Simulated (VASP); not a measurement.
Runs of VASP 6.6.1 on ZnS. The structure is cubic, space group F-43m (No. 216). Conventional cell: a = 5.388 Å, b = 5.388 Å, c = 5.388 Å, α = 90.00°, β = 90.00°, γ = 90.00°. Zn (site symmetry -43m) has 4 S at 2.33 Å within 3.1 Å. Within 3.1 Å of S (site symmetry -43m) lie 4 Zn at 2.33 Å. 

```csv
level,k mesh,smearing,grid for exact exchange (PRECFOCK),share of exact exchange,screening parameter,gap on the mesh (eV),pressure (GPa)
HSE06,4 × 4 × 4,fermi-dirac 0.2 eV,Normal,0.25,0.2079 1/Å,3.38,1.9
PBE-based screened hybrid with 15 % exact exchange,4 × 4 × 4,gaussian 0.01 eV,Normal,0.15,0.3 1/Å,2.76,2.3
PBE,6 × 6 × 6,gaussian 0.01 eV,-,-,-,2.15,2.5
HSE06,4 × 4 × 4,gaussian 0.01 eV,Normal,0.25,0.2079 1/Å,3.38,1.9
PBE-based global hybrid with 35 % exact exchange,4 × 4 × 4,gaussian 0.01 eV,Normal,0.35,-,(b),(a)
```

Alike in all rows: task single point; potentials or basis VASP PAW PBE potentials, release 64 (Zn, S); no spin polarisation; cell as given; cutoff (eV) 520.

Task: Fill in the values left out.

Result: (a) 1.1; (b) 4.93.

Caveats: some runs use coarse meshes; the PAW data sets were made with another functional, which shifts forces and pressure a little (at least some runs).

Timing: 5 timed runs behind this (inputs of 2 atoms) took 10 s to 13 min of wall time each (median 9.6 min), on one MPI rank of AMD EPYC 7R13 (Zen 3). For example: PBE single point, 10 s; HSE06 single point (2 runs), 9.3 to 13 min each. The times give a sense of scale, and aren't a controlled comparison. The hosts were shared with other jobs, which can slow a run.
